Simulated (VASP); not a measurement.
# AlN (F-43m) in VASP: vibrations by perturbation theory with RPBE

Aim: the vibrations by perturbation theory of AlN with RPBE.

All numbers are computed with VASP 6.6.1; they aren't measurements. Logs are shortened: lines on timing, memory, paths and dates and some standing lists are left out, and cuts for length are marked.

**1. The cell of the first run**

It takes space group F-43m (No. 216, cubic). Conventional cell: a = 4.429 Å, b = 4.429 Å, c = 4.429 Å, α = 90.00°, β = 90.00°, γ = 90.00°. Al (site symmetry -43m) has 4 N at 1.92 Å within 2.5 Å. N (site symmetry -43m) has 4 Al at 1.92 Å within 2.5 Å.

**2. Vibrations by perturbation theory, RPBE**

File INCAR:

```
SYSTEM = AlN
PREC = Accurate
ENCUT = 600
EDIFF = 1E-8
ISMEAR = 0
SIGMA = 0.01
LREAL = .False.
LASPH = .True.
NELM = 120
ALGO = Normal
ISIF = 2
LWAVE = .False.
LCHARG = .False.
GGA = RP
IBRION = 8
NSW = 1
LEPSILON = .True.
GGA_COMPAT = .False.
```

File KPOINTS:

```
Automatic mesh
0
Gamma
  10 10 10
  0 0 0
```

File POSCAR:

```
AlN
1.0
    0.0000000000      2.2147374396      2.2147374396
    2.2147374396      0.0000000000      2.2147374396
    2.2147374396      2.2147374396      0.0000000000
Al N
1 1
Direct
    0.0000000000      0.0000000000      0.0000000000
    0.2500000000      0.2500000000      0.2500000000
```

Potentials or basis: VASP PAW PBE potentials, release 64 (Al, N).

On the command line:

```console
$ cat potpaw_PBE.64/Al/POTCAR potpaw_PBE.64/N/POTCAR > POTCAR
$ mpirun -np 1 vasp_std > vasp.out
```

OUTCAR:

```text
SYSTEM = AlN
   PREC = Accurate
   ENCUT = 600
   EDIFF = 1E-8
   ISMEAR = 0
   LREAL = .False.
   LASPH = .True.
   NELM = 120
   ISIF = 2
   GGA = RP
   IBRION = 8
   NSW = 1
   LEPSILON = .True.

 ion  position               nearest neighbor table
   1  0.000  0.000  0.000-   2 1.92   2 1.92   2 1.92   2 1.92
   2  0.250  0.250  0.250-   1 1.92   1 1.92   1 1.92   1 1.92

  LATTYP: Found a face centered cubic cell.
 ALAT       =     4.4294748792

  Lattice vectors:

 A1 = (   0.0000000000,   2.2147374396,   2.2147374396)
 A2 = (   2.2147374396,   0.0000000000,   2.2147374396)
 A3 = (   2.2147374396,   2.2147374396,   0.0000000000)

Analysis of symmetry for initial positions (statically):
=====================================================================
 Subroutine PRICEL returns:
 Original cell was already a primitive cell.

 Routine SETGRP: Setting up the symmetry group for a
 face centered cubic supercell.

 Subroutine GETGRP returns: Found 24 space group operations
 (whereof 24 operations were pure point group operations)
 out of a pool of 48 trial point group operations.

The static configuration has the point symmetry T_d .

Analysis of symmetry for dynamics (positions and initial velocities):
=====================================================================
 Subroutine PRICEL returns:
 Original cell was already a primitive cell.

 Routine SETGRP: Setting up the symmetry group for a
 face centered cubic supercell.

 Subroutine GETGRP returns: Found 24 space group operations
 (whereof 24 operations were pure point group operations)
 out of a pool of 48 trial point group operations.

The dynamic configuration has the point symmetry T_d .

 Subroutine INISYM returns: Found 24 space group operations
 (whereof 24 operations are pure point group operations),
 and found     1 'primitive' translations

[... 497 lines left out ...]
     0.00000 -7.38042  0.00368

 MACROSCOPIC STATIC DIELECTRIC TENSOR (including local field effects in DFT)
 ------------------------------------------------------
           4.648466    -0.000000    -0.000000
          -0.000000     4.648466     0.000000
           0.000000     0.000000     4.648466
 ------------------------------------------------------

 PIEZOELECTRIC TENSOR (including local field effects)  for field in x, y, z        (e  Angst)
          XX          YY          ZZ          XY          YZ          ZX
  --------------------------------------------------------------------------------
  x     0.00000     0.00000    -0.00000     0.00000    -0.87255     0.00000
  y    -0.00000    -0.00000     0.00000     0.00000     0.00000    -0.87255
  z    -0.00000    -0.00000    -0.00000    -0.87255     0.00000     0.00000

 PIEZOELECTRIC TENSOR (including local field effects)  for field in x, y, z        (C/m^2)
          XX          YY          ZZ          XY          YZ          ZX
  --------------------------------------------------------------------------------
  x     0.00000     0.00000    -0.00000     0.00000    -0.64344     0.00000
  y    -0.00000    -0.00000     0.00000     0.00000     0.00000    -0.64344
  z    -0.00000    -0.00000    -0.00000    -0.64344     0.00000     0.00000

 BORN EFFECTIVE CHARGES (including local field effects) (in |e|, cummulative output)
 ---------------------------------------------------------------------------------
 ion    1
    1     2.54087     0.00000     0.00000
    2     0.00000     2.54087     0.00000
    3     0.00000     0.00000     2.54087
 ion    2
    1    -2.54087     0.00000     0.00000
    2     0.00000    -2.54087     0.00000
    3     0.00000     0.00000    -2.54087

 INTERNAL STRAIN TENSOR FOR ION    2 for displacements in x,y,z  (eV/Angst):
          X           Y           Z          XY          YZ          ZX
  --------------------------------------------------------------------------------
  x    -0.00000     0.00000     0.00000     0.00000    -7.38042     0.00000
  y     0.00000    -0.00000     0.00000     0.00000     0.00000    -7.38042
  z     0.00000     0.00000    -0.00000    -7.38042     0.00000     0.00000

 SECOND DERIVATIVES (NOT SYMMETRIZED)
 ------------------------------------
               1X          1Y          1Z          2X          2Y          2Z
  1X   -13.121262    0.000000    0.000000   13.121262    0.000000    0.000000
  1Y     0.000000  -13.121262    0.000000    0.000000   13.121262    0.000000
  1Z     0.000000    0.000000  -13.121262    0.000000    0.000000   13.121262
  2X    13.118637    0.000000    0.000000  -13.118637    0.000000    0.000000
  2Y     0.000000   13.118637    0.000000    0.000000  -13.118637    0.000000
  2Z     0.000000    0.000000   13.118637    0.000000    0.000000  -13.118637

 Eigenvectors and eigenvalues of the dynamical matrix
 ----------------------------------------------------

   1 f  =   18.650821 THz   117.186563 2PiTHz  622.124417 cm-1    77.133562 meV
             X         Y         Z           dx          dy          dz
      0.000000  0.000000  0.000000     0.584536    0.000000   -0.000000
      1.107369  1.107369  1.107369    -0.811367    0.000000   -0.000000
[... 21 lines left out ...]
   6 f/i=    0.000885 THz     0.005561 2PiTHz    0.029521 cm-1     0.003660 meV
             X         Y         Z           dx          dy          dz
      0.000000  0.000000  0.000000     0.066822    0.280489    0.758405
      1.107369  1.107369  1.107369     0.048141    0.202074    0.546380

--------------------------------------------------------------------------------------------------------

 MACROSCOPIC STATIC DIELECTRIC TENSOR IONIC CONTRIBUTION
 ------------------------------------------------------
           4.098276     0.000000     0.000000
           0.000000     4.098276     0.000000
           0.000000     0.000000     4.098276
 ------------------------------------------------------

 ELASTIC MODULI CONTR FROM IONIC RELAXATION (kBar)
 Direction    XX          YY          ZZ          XY          YZ          ZX
 --------------------------------------------------------------------------------
 XX          -0.0000     -0.0000     -0.0000     -0.0000     -0.0000     -0.0000
 YY          -0.0000     -0.0000     -0.0000     -0.0000     -0.0000     -0.0000
 ZZ          -0.0000     -0.0000     -0.0000     -0.0000     -0.0000     -0.0000
 XY          -0.0000     -0.0000     -0.0000   -285.2248      0.0000      0.0000
 YZ          -0.0000     -0.0000     -0.0000      0.0000   -285.2248      0.0000
 ZX          -0.0000     -0.0000     -0.0000      0.0000      0.0000   -285.2248
 --------------------------------------------------------------------------------

 PIEZOELECTRIC TENSOR IONIC CONTR  for field in x, y, z        (C/m^2)
          XX          YY          ZZ          XY          YZ          ZX
  --------------------------------------------------------------------------------
  x     0.00000     0.00000     0.00000     0.00000     1.01734     0.00000
  y     0.00000     0.00000     0.00000     0.00000     0.00000     1.01734
  z     0.00000     0.00000     0.00000     1.01734     0.00000     0.00000
```

stdout:

```text
POSCAR found type information on POSCAR AlN
 POSCAR found :  2 types and       2 ions
 scaLAPACK will be used
 -----------------------------------------------------------------------------
|                                                                             |
|                                                                             |
[... 39 lines left out ...]
 first order change of Fermi-energy   0.67399E-01
 force on displaced ion       1 direction 1 : -13.121  -0.000  -0.000
 Born effective charge ion    1 direction 1 :   2.541   0.000   0.000
 Linear response progress:
 first order change of Fermi-energy  -0.67027E-01
 force on displaced ion       2 direction 1 : -13.119   0.000   0.000
 Born effective charge ion    2 direction 1 :  -2.541   0.000   0.000
 Born effective charges drift removed
 Linear response finished
```

Wall time 4.6 min (1 thread of Intel Xeon 8481C, shared host); peak memory 0.24 GiB.

What came out:

| Property | Result |
| --- | --- |
| Electronic dielectric tensor (diagonal) | 4.65 |
| Born charges (mean of the diagonal) | Al +2.54; N -2.54 e |
| Highest phonon frequency at Γ, LO-TO splitting left out | 622 cm⁻¹ |

Phonon frequencies in cm⁻¹ (negative: imaginary):
```csv
q point,frequencies
"(0.000, 0.000, 0.000)",0 0 0 622 622 622
```

Electronic dielectric tensor:
```
4.65 0.00 0.00
0.00 4.65 0.00
0.00 0.00 4.65
```

Born effective charge tensors (e):
atom 1, Al
```
2.54 0.00 0.00
0.00 2.54 0.00
0.00 0.00 2.54
```
atom 2, N
```
-2.54  0.00  0.00
 0.00 -2.54  0.00
 0.00  0.00 -2.54
```
